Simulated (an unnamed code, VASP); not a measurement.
## CdSe in VASP and in the unnamed code

```
Cd Se
1.0
     4.29850    0.00000    0.00000
    -2.14925    3.72261    0.00000
     0.00000    0.00000    7.01520
Cd Se
2 2
Direct
  0.56198 0.33333 0.96793
  0.33333 0.66667 0.50000
  0.66667 0.33333 0.37500
  0.33333 0.66667 0.87500
```

Alike in both runs: task single point; functional PBE; k mesh 6 × 6 × 4; occupations gaussian, width 0.05 eV; no spin polarisation.

```csv
,VASP,unnamed code
version,VASP 6.6.1,unnamed code
potentials or method,"VASP PAW PBE potentials, release 64 (Cd, Se)","scalar-relativistic, plane waves, PAW"
plane-wave cutoff (eV),520,420
valence electrons in the cell,36,72
```

The unnamed code gave:

```
gap on the k mesh at the Fermi level (eV)                     : 0.69
least direct gap on the mesh (eV)                             : 0.69
pressure (GPa)                                                : 6.6
traceless stress, the component that is largest in VASP (GPa) : -7.12
rms of the force components (eV/Å)                            : 2.107
```

Question: Which values does VASP return?

Answer: gap on the k mesh at the Fermi level (eV): 0.69; least direct gap on the mesh (eV): 0.69; pressure (GPa): 7.1; traceless stress, the component that is largest in VASP (GPa): -7.36; rms of the force components (eV/Å): 2.170.

Atom by atom the forces differ by 0.064 eV/Å (rms over components). VASP's potentials hold 36 valence electrons a cell and the unnamed code's 72, so a difference there can come from the potentials and not from the codes.

Cost of the runs:

|  | VASP | unnamed code |
| --- | --- | --- |
| wall time | not given | 25 s |
| run on | 1 core | 1 thread |
| processor | Intel Xeon Platinum 8488C (Sapphire Rapids) | Arm Neoverse V2 |
| launch command | `mpirun -np 1 vasp_std > vasp.out` | `dft run input.yaml --threads 1 --pin off --max-ram 2560MiB --backend cpu --events-out ev --progress --plain --runs-dir out` |

Each time is that of a single run on a shared host, so it is rough. A run may also have computed things that aren't shown. The unnamed code was a development build.
